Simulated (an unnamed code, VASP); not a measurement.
CaSe in VASP and in the unnamed code

INCAR

```
PREC = Accurate
ENCUT = 500
EDIFF = 1E-6
ISMEAR = 0
SIGMA = 0.02
LREAL = False
LASPH = True
NELM = 120
ALGO = Normal
ISIF = 2
LWAVE = False
LCHARG = True
GGA = PE
LELF = True
LVHAR = True
NBANDS = 15
GGA_COMPAT = False
```

KPOINTS

```
Automatic mesh
0
Gamma
  6 6 6
```

Contents of POSCAR:

```
CaSe
1.0
    0.0000000000      3.1916075089      3.1916075089
    3.1916075089      0.0000000000      3.1916075089
    3.1916075089      3.1916075089      0.0000000000
Ca Se
1 1
Direct
    0.0000000000      0.0000000000      0.0000000000
    0.2500000000      0.2500000000      0.2500000000
```

Input for the unnamed code:

```yaml
crystal:
  lattice:
    - [0.0, 3.1916075089, 3.1916075089]
    - [3.1916075089, 0.0, 3.1916075089]
    - [3.1916075089, 3.1916075089, 0.0]
  atoms:
    - { symbol: Ca, position: [0.0, 0.0, 0.0] }
    - { symbol: Se, position: [0.25, 0.25, 0.25] }
basis:
  ecutwfc: 420
kpoints:
  mp_grid: { grid: [6, 6, 6] }
hamiltonian:
  xc: pbe
scf:
  occupations: { method: gaussian, width: 0.02 }
output:
  forces: true
  stress: true
  eigenvalues: true
```

Alike in both runs: task single point; functional PBE; k mesh 6 × 6 × 6; occupations gaussian, width 0.02 eV; no spin polarisation.

|  | VASP | unnamed code |
| --- | --- | --- |
| version | VASP 6.6.1 | unnamed code |
| potentials or method | VASP PAW PBE potentials, release 64 (Ca_sv, Se), cutoff 500 eV | scalar-relativistic, plane waves, PAW |
| valence electrons in the cell | 16 | 26 |

VASP gave:

```
gap on the k mesh at the Fermi level (eV) : 3.45
least direct gap on the mesh (eV)         : 3.56
pressure (GPa)                            : 3.9
```

What did the unnamed code give for the same quantities?

gap on the k mesh at the Fermi level (eV): 3.46; least direct gap on the mesh (eV): 3.56; pressure (GPa): 3.7.

VASP's potentials hold 16 valence electrons a cell and the unnamed code's 26, so a difference there can come from the potentials and not from the codes.
